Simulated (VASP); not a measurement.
# ZnSe (F-43m) in VASP: notebook

ZnSe is run at these levels: r2SCAN; tasks: single point, relaxation of cell and atoms.

Program: VASP 6.6.1. These are calculated values, not measurements. Logs are shortened: lines on timing, memory, paths and dates and some standing lists are left out, and cuts for length are marked.

## Step 1: The cell of the first run

The structure is cubic, space group F-43m (No. 216). Conventional cell: a = 5.665 Å, b = 5.665 Å, c = 5.665 Å, α = 90.00°, β = 90.00°, γ = 90.00°. Within 3.2 Å of Zn (site symmetry -43m) lie 4 Se at 2.45 Å. Within 3.2 Å of Se (site symmetry -43m) lie 4 Zn at 2.45 Å.

## Step 2: Single point, r2SCAN

POSCAR

```
ZnSe
1.0
    0.0000000000      2.8324430000      2.8324430000
    2.8324430000      0.0000000000      2.8324430000
    2.8324430000      2.8324430000      0.0000000000
Zn Se
1 1
Direct
    0.0000000000      0.0000000000      0.0000000000
    0.7500000000      0.7500000000      0.7500000000
```

INCAR.step1

```
PREC = Accurate
ENCUT = 550
ISMEAR = 0
SIGMA = 0.02
LREAL = F
LASPH = T
NELM = 120
NBANDS = 16
GGA = PE
ALGO = Normal
EDIFF = 1E-5
LWAVE = T
LCHARG = F
GGA_COMPAT = F
```

INCAR.step2

```
PREC = Accurate
ENCUT = 550
EDIFF = 1E-6
ISMEAR = 0
SIGMA = 0.02
LREAL = F
LASPH = T
NELM = 120
ALGO = Normal
ISIF = 2
LWAVE = F
LCHARG = F
METAGGA = R2SCAN
LMIXTAU = T
NBANDS = 16
ISTART = 1
GGA_COMPAT = F
```

KPOINTS

```
regular mesh
0
Gamma
  8 8 8
```

Potentials or basis: VASP PAW PBE potentials, release 64 (Zn, Se).

Started as:

```
$ cat potpaw_PBE.64/Zn/POTCAR potpaw_PBE.64/Se/POTCAR > POTCAR
$ cp INCAR.step1 INCAR
$ mpirun -np 1 vasp_std > vasp.out
$ cp INCAR.step2 INCAR
$ mpirun -np 1 vasp_std > vasp.out
```

OUTCAR:

```text
PREC = Accurate
   ENCUT = 550
   EDIFF = 1E-6
   ISMEAR = 0
   LREAL = F
   LASPH = T
   NELM = 120
   ISIF = 2
   METAGGA = R2SCAN
   ISTART = 1

 ion  position               nearest neighbor table
   1  0.000  0.000  0.000-   2 2.45   2 2.45   2 2.45   2 2.45
   2  0.750  0.750  0.750-   1 2.45   1 2.45   1 2.45   1 2.45

  LATTYP: Found a face centered cubic cell.
 ALAT       =     5.6648860000

  Lattice vectors:

 A1 = (   0.0000000000,   2.8324430000,   2.8324430000)
 A2 = (   2.8324430000,   0.0000000000,   2.8324430000)
 A3 = (   2.8324430000,   2.8324430000,   0.0000000000)

Analysis of symmetry for initial positions (statically):
=====================================================================
 Subroutine PRICEL returns:
 Original cell was already a primitive cell.

 Routine SETGRP: Setting up the symmetry group for a
 face centered cubic supercell.

 Subroutine GETGRP returns: Found 24 space group operations
 (whereof 24 operations were pure point group operations)
 out of a pool of 48 trial point group operations.

The static configuration has the point symmetry T_d .

Analysis of symmetry for dynamics (positions and initial velocities):
=====================================================================
 Subroutine PRICEL returns:
 Original cell was already a primitive cell.

 Routine SETGRP: Setting up the symmetry group for a
 face centered cubic supercell.

 Subroutine GETGRP returns: Found 24 space group operations
 (whereof 24 operations were pure point group operations)
 out of a pool of 48 trial point group operations.

The dynamic configuration has the point symmetry T_d .

 Subroutine INISYM returns: Found 24 space group operations
 (whereof 24 operations are pure point group operations),
 and found     1 'primitive' translations

----------------------------------------------------------------------------------------

                                     Primitive cell

  volume of cell :      45.4479

  direct lattice vectors                    reciprocal lattice vectors
     0.000000000  2.832443000  2.832443000    -0.176526059  0.176526059  0.176526059
     2.832443000  0.000000000  2.832443000     0.176526059 -0.176526059  0.176526059
     2.832443000  2.832443000  0.000000000     0.176526059  0.176526059 -0.176526059

  length of vectors
     4.005679305  4.005679305  4.005679305     0.305752103  0.305752103  0.305752103

  position of ions in fractional coordinates (direct lattice)
     0.000000000  0.000000000  0.000000000
     0.750000000  0.750000000  0.750000000

  ion indices of the primitive-cell ions
   primitive index   ion index
                 1           1
                 2           2

----------------------------------------------------------------------------------------

 KPOINTS: regular mesh

Automatic generation of k-mesh.
 Grid dimensions read from file:
 generate k-points for:    8    8    8

 Generating k-lattice:

  Cartesian coordinates                     Fractional coordinates (reciprocal lattice)
    -0.022065757  0.022065757  0.022065757     0.125000000  0.000000000  0.000000000
     0.022065757 -0.022065757  0.022065757     0.000000000  0.125000000  0.000000000
     0.022065757  0.022065757 -0.022065757     0.000000000  0.000000000  0.125000000

  Length of vectors
     0.038219013  0.038219013  0.038219013

  Shift w.r.t. Gamma in fractional coordinates (k-lattice)
     0.000000000  0.000000000  0.000000000

 Subroutine IBZKPT returns following result:
 ===========================================

 Found     29 irreducible k-points:

 Following reciprocal coordinates:
            Coordinates               Weight
  0.000000  0.000000  0.000000      1.000000
  0.125000  0.000000  0.000000      8.000000
  0.250000  0.000000  0.000000      8.000000
  0.375000  0.000000  0.000000      8.000000
  0.500000  0.000000  0.000000      4.000000
  0.125000  0.125000  0.000000      6.000000
[... 16 lines left out ...]
  0.500000  0.250000  0.125000     48.000000
 -0.375000  0.250000  0.125000     24.000000
 [... further k-points ...]
   k-points           NKPTS =     29   k-points in BZ     NKDIM =     29   number of bands    NBANDS=     16
   number of dos      NEDOS =    301   number of ions     NIONS =      2
   total plane-waves  NPLWV =  32768
   dimension x,y,z NGX =    32 NGY =   32 NGZ =   32
   dimension x,y,z NGXF=    64 NGYF=   64 NGZF=   64
   ions per type =               1   1
   NGX,Y,Z   is equivalent  to a cutoff of  13.28, 13.28, 13.28 a.u.
   NGXF,Y,Z  is equivalent  to a cutoff of  26.56, 26.56, 26.56 a.u.
 SYSTEM =  unknown system
   PREC   = accura    normal or accurate (medium, high low for compatibility)
   ISTART =      1    job   : 0-new  1-cont  2-samecut
   ICHARG =      0    charge: 1-file 2-atom 10-const
   ISPIN  =      1    spin polarized calculation?
   LNONCOLLINEAR =      F non collinear calculations
   LSORBIT =      F    spin-orbit coupling
   LASPH  =      T    aspherical Exc in radial PAW
   ENCUT  =  550.0 eV  40.42 Ry    6.36 a.u.   7.66  7.66  7.66*2*pi/ulx,y,z
   NELM   =    120;   NELMIN=  2; NELMDL=  0     # of ELM steps
   EDIFF  = 0.1E-05   stopping-criterion for ELM
   LREAL  =      F    real-space projection
   EDIFFG = 0.1E-04   stopping-criterion for IOM
   NSW    =      0    number of steps for IOM
   IBRION =     -1    ionic relax: 0-MD 1-quasi-New 2-CG
   NFREE  =      0    steps in history (QN), initial steepest desc. (CG)
   ISIF   =      2    stress and relaxation
   ISYM   =      2    0-nonsym 1-usesym 2-fastsym
   POTIM  = 0.5000    time-step for ionic-motion
   TEBEG  =    0.0;   TEEND  =   0.0 temperature during run
   PSTRESS=    0.0 pullay stress
   NELECT =      18.0000    total number of electrons
   NUPDOWN=      -1.0000    fix difference up-down
   EMIN   =  10.00;   EMAX   =-10.00  energy-range for DOS
   EFERMI =   0.00;   METHOD = LEGACY
   ISMEAR =     0;   SIGMA  =   0.02  broadening in eV -4-tet -1-fermi 0-gaus
   EFERMI_NEDOS =   21; number of points for ismear=-14 and -15
   IALGO  =     38    algorithm
   IMIX   =      4    mixing-type and parameters
     AMIX     =   0.40;   BMIX     =  1.00
     AMIX_MAG =   1.60;   BMIX_MAG =  1.00
  volume/ion in A,a.u.               =      22.72       153.35
  Fermi-wavevector in a.u.,A,eV,Ry     =   1.202249  2.271922 19.665903  1.445403
  Thomas-Fermi vector in A             =   2.338036
   LORBIT       =      0    0 simple, 1 ext, 2 COOP (PROOUT), +10 PAW based schemes
   METAGGA = R2SCAN    functional components
   LHFCALC =     F    Hartree Fock is set to
   AEXX    =    0.0000 exact exchange contribution
   IVDW    =     0    specifies the selected vdW correction
   LEPSILON=     F    determine dielectric tensor
   LRPA    =     F    only Hartree local field effects (RPA)
 non-spin polarized calculation
 Gauss-broadening in eV      SIGMA  =   0.02
  energy-cutoff  :      550.00
  volume of cell :       45.45
 maximum number of plane-waves:      1363
   NGX = 15   NGY = 15   NGZ = 15

 number of electron      17.9999990 magnetization

 Free energy of the ion-electron system (eV)
  ---------------------------------------------------
  ext. energy  EPLUGINS =         0.00000000
  ---------------------------------------------------
  free energy    TOTEN  =       -24.90922150 eV

  energy without entropy =      -24.90922150  energy(sigma->0) =      -24.90922150

 E-fermi :   1.4350     XC(G=0):  -9.9269

 val. band max:        1.3105342929   @ k =   0.0000   0.0000   0.0000
 cond. band min:       3.1838422447   @ k =   0.0000   0.0000   0.0000
 fundamental gap:      1.8733079518
 Fermi energy:         1.4350158687

 k-point     1 :       0.0000    0.0000    0.0000
  band No.  band energies     occupation
      1     -12.4125      2.00000
      2      -5.3888      2.00000
      3      -5.3888      2.00000
      4      -5.3888      2.00000
      5      -4.9795      2.00000
      6      -4.9795      2.00000
[... 8 lines left out ...]
     15      13.3413      0.00000
     16      13.3413      0.00000

 k-point     2 :       0.1250    0.0000    0.0000
  band No.  band energies     occupation
      1     -12.3081      2.00000
      2      -5.3796      2.00000
      3      -5.3720      2.00000
      4      -5.3720      2.00000
      5      -4.9809      2.00000
      6      -4.9809      2.00000
[... 8 lines left out ...]
     15      12.5474      0.00000
     16      12.7976      0.00000

 k-point     3 :       0.2500    0.0000    0.0000
  band No.  band energies     occupation
      1     -12.0372      2.00000
      2      -5.3346      2.00000
      3      -5.3346      2.00000
      4      -5.3173      2.00000
      5      -4.9795      2.00000
      6      -4.9795      2.00000
[... 8 lines left out ...]
     15      12.3173      0.00000
     16      12.6371      0.00000

 k-point     4 :       0.3750    0.0000    0.0000
  band No.  band energies     occupation
      1     -11.7332      2.00000
      2      -5.3035      2.00000
      3      -5.3035      2.00000
      4      -5.1096      2.00000
      5      -4.9694      2.00000
      6      -4.9694      2.00000
[... 8 lines left out ...]
     15      13.5061      0.00000
     16      13.5061      0.00000
[... 324 lines left out ...]
 k-point    22 :       0.3750    0.2500    0.1250
  band No.  band energies     occupation
      1     -11.8252      2.00000
      2      -5.3365      2.00000
      3      -5.2788      2.00000
      4      -5.2492      2.00000
      5      -4.9946      2.00000
      6      -4.9547      2.00000
[... 8 lines left out ...]
     15      14.2595      0.00000
     16      15.5196      0.00000

 k-point    23 :       0.5000    0.2500    0.1250
  band No.  band energies     occupation
      1     -11.5712      2.00000
      2      -5.2831      2.00000
      3      -5.2516      2.00000
      4      -5.1036      2.00000
      5      -4.9673      2.00000
      6      -4.9196      2.00000
[... 8 lines left out ...]
     15      14.6606      0.00000
     16      15.7171      0.00000

 k-point    24 :      -0.3750    0.2500    0.1250
  band No.  band energies     occupation
      1     -11.4583      2.00000
      2      -5.2734      2.00000
      3      -5.2368      2.00000
      4      -5.0146      2.00000
      5      -4.9735      2.00000
      6      -4.7730      2.00000
[... 8 lines left out ...]
     15      14.7545      0.00000
     16      15.6383      0.00000

 [... further k-points ...]
[... 5 lines left out ...]
  --------------------------------------------------------------------------------------
  -------------------------------------------------------------------------------------
  Total        0.0315250      0.0315250      0.0315250      0.0000000     -0.0000000     -0.0000000
  in kB        1.1113529      1.1113529      1.1113529      0.0000000     -0.0000000     -0.0000000
  external PRESSURE =       1.1113529 kB  Pullay stress =       0.0000000 kB

 VOLUME and BASIS-vectors are now :
 -----------------------------------------------------------------------------
  energy-cutoff  :      550.00
  volume of cell :       45.45
      direct lattice vectors                 reciprocal lattice vectors
     0.000000000  2.832443000  2.832443000    -0.176526059  0.176526059  0.176526059
     2.832443000  0.000000000  2.832443000     0.176526059 -0.176526059  0.176526059
     2.832443000  2.832443000  0.000000000     0.176526059  0.176526059 -0.176526059

 POSITION                                       TOTAL-FORCE (eV/Angst)
 -----------------------------------------------------------------------------------
      0.00000      0.00000      0.00000        -0.000000     -0.000000     -0.000000
      4.24866      4.24866      4.24866         0.000000      0.000000      0.000000
 -----------------------------------------------------------------------------------
    total drift:                               -0.000000     -0.000000      0.000000

  FREE ENERGIE OF THE ION-ELECTRON SYSTEM (eV)
  ---------------------------------------------------
  free  energy   TOTEN  =       -24.9092215012 eV

  energy  without entropy=      -24.9092215012  energy(sigma->0) =      -24.90922150
```

It took 86 s on 1 thread of Intel Xeon 8481C, shared host; peak memory 0.2 GiB.

What came out:

```
Free energy            : -24.9092 eV
Pressure               : 0.1 GPa
Band gap on the k mesh : 1.87 eV
```

Levels at points of the mesh, in eV from the valence-band top:
```
           k point  band 5  band 6  band 7  band 8  band 9  band 10  band 11  band 12  band 13  band 14
(0.00, 0.00, 0.00)   -6.29   -6.29    0.00    0.00    0.00     1.87     6.31     6.31     6.31    10.60
(0.50, 0.00, 0.00)   -6.27   -6.13   -5.31   -0.89   -0.89     3.06     6.86     6.86     9.08    11.71
(0.50, 0.50, 0.00)   -6.24   -6.11   -4.80   -2.24   -2.24     3.33     3.87    11.52    12.08    12.08
```

Caveat: the PAW data sets were made with another functional, which shifts forces and pressure a little.

(Part 1 of 2 ends here.)
